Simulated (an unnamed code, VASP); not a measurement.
**One calculation of CdSe, two programs**

```
Cd Se
1.0
     6.93267    0.00000    0.00000
     0.00000    7.36178    0.00000
     0.00000    0.00000   24.62581
Cd Se
12 12
Cartesian
  -0.2436 4.5009 7.5358
  3.2227 2.8609 7.5358
  0.0641 1.2602 9.0205
  3.5304 6.1015 9.0205
  0.0633 4.9227 11.3012
  3.5297 2.4391 11.3012
  0.0633 1.2418 13.3247
  3.5297 6.1200 13.3247
  0.0641 4.9411 15.6053
  3.5305 2.4206 15.6053
  -0.2436 0.8200 17.0900
  3.2227 6.5418 17.0900
  4.3159 5.0276 6.8126
  0.8495 2.3341 6.8126
  4.3737 1.2193 9.1499
  0.9074 6.1425 9.1499
  4.3838 4.9069 11.2006
  0.9174 2.4549 11.2006
  4.3838 1.2260 13.4252
  0.9174 6.1357 13.4252
  4.3737 4.9002 15.4759
  0.9074 2.4616 15.4759
  4.3159 1.3467 17.8132
  0.8495 6.0150 17.8132
```

Alike in both runs: functional LDA; k mesh 3 × 3 × 1; occupations gaussian, width 0.03 eV; no spin polarisation.

The unnamed code relaxed the structure, and its values are those at the end. VASP's run is a single point on that final structure, the one shown.

|  | VASP | unnamed code |
| --- | --- | --- |
| version | VASP 6.6.1 | unnamed code |
| potentials or method | VASP PAW LDA potentials, release 64 (Cd, Se), cutoff 400 eV | scalar-relativistic, plane waves, PAW |
| valence electrons in the cell | 216 | 432 |

The unnamed code gave:

- gap on the k mesh at the Fermi level (eV): 1.20
- least direct gap on the mesh (eV): 1.20
- rms of the force components (eV/Å): 0.014

**Question.** Estimate VASP's values.

**Answer.** gap on the k mesh at the Fermi level (eV): 1.23; least direct gap on the mesh (eV): 1.23; rms of the force components (eV/Å): 0.019.

The unnamed code warns that its potentials were made for another functional, while VASP's fit it. LDA's correlation is that of Perdew and Zunger in VASP and of Perdew and Wang (1992) in the unnamed code. VASP's potentials hold 216 valence electrons a cell and the unnamed code's 432, so a difference there can come from the potentials and not from the codes.

Run times:

- unnamed code: 147 s of wall time on 4 threads of an Intel Xeon Platinum 8488C (Sapphire Rapids), started by `dft run input.yaml --threads 4 --pin off --max-ram 12288MiB --backend cpu --events-out ev --progress --plain --runs-dir out`.

Each time is that of a single run on a host shared with other jobs, which can slow it. The unnamed code's time covers its whole relaxation, of 5 steps. The unnamed code was a development build.
